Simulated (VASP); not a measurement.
A run of VASP 6.6.1:

File INCAR:

```
SYSTEM = Hf
PREC     = Accurate       ! precision mode
ENCUT    = 400            ! plane-wave cutoff, eV
EDIFF    = 1E-6           ! SCF threshold, eV
ISMEAR   = 1              ! smearing method
SIGMA    = 0.1            ! smearing width, eV
LREAL    = .False.        ! projectors in reciprocal space
LASPH    = .True.         ! aspherical terms in the spheres
NELM     = 120            ! most SCF steps
ALGO     = Normal         ! electronic algorithm
ISIF     = 2              ! what is computed and relaxed
LWAVE    = .False.        ! write WAVECAR
LCHARG   = .True.         ! write CHGCAR
LDIPOL   = .True.       
IDIPOL   = 3            
DIPOL    = 0.5 0.5 0.334
GGA      = CA             ! functional
LELF     = .True.         ! ELF
LVHAR    = .True.       
LVACPOTAV= .True.       
NBANDS   = 72             ! bands
GGA_COMPAT= .False.      
NELMDL   = -8
```

Contents of KPOINTS:

```
regular mesh
0
Gamma
  9 9 1
  0 0 0
```

The input POSCAR:

```
Hf
1.0
    0.0000000284      5.4114904290      0.0000000000
   -4.6864881981     -2.7057451899      0.0000000000
    0.0000000000      0.0000000000     28.7889438077
Hf
12
Direct
    0.6666666667      0.6666666667      0.2084133423
    0.3333333333      1.0000000000      0.2084133423
    0.0000000000      0.3333333333      0.2084133423
    0.3333333333      0.3333333333      0.2888605202
    0.0000000000      0.6666666667      0.2888545080
    0.6666666667      0.0000000000      0.2889720184
    0.6693214810      0.6718052249      0.3772900247
    0.3358170773      0.9973451857      0.3772900247
   -0.0051385582      0.3308495894      0.3772900247
    0.3333333333      0.3333333333      0.4610694169
    0.0000000000      0.6666666667      0.4630151363
    0.6666666667      0.0000000000      0.4633741781
```

Potentials or basis: VASP PAW LDA potentials, release 64 (Hf_pv).

Run with:

```sh
$ cat potpaw_LDA.64/Hf_pv/POTCAR > POTCAR
$ mpirun -np 1 vasp_std > vasp.out
```

Hardware: 1 thread of Intel(R) Xeon(R) Platinum 8259CL CPU @ 2.50GHz (Skylake/Cascade Lake) (shared host).

Question: How long does it take, and how much memory?

Answer: It took 50 min on 1 thread of Intel(R) Xeon(R) Platinum 8259CL CPU @ 2.50GHz (Skylake/Cascade Lake) (shared host), peak memory 0.64 GiB. Counts: scf iterations 54, k points 15.
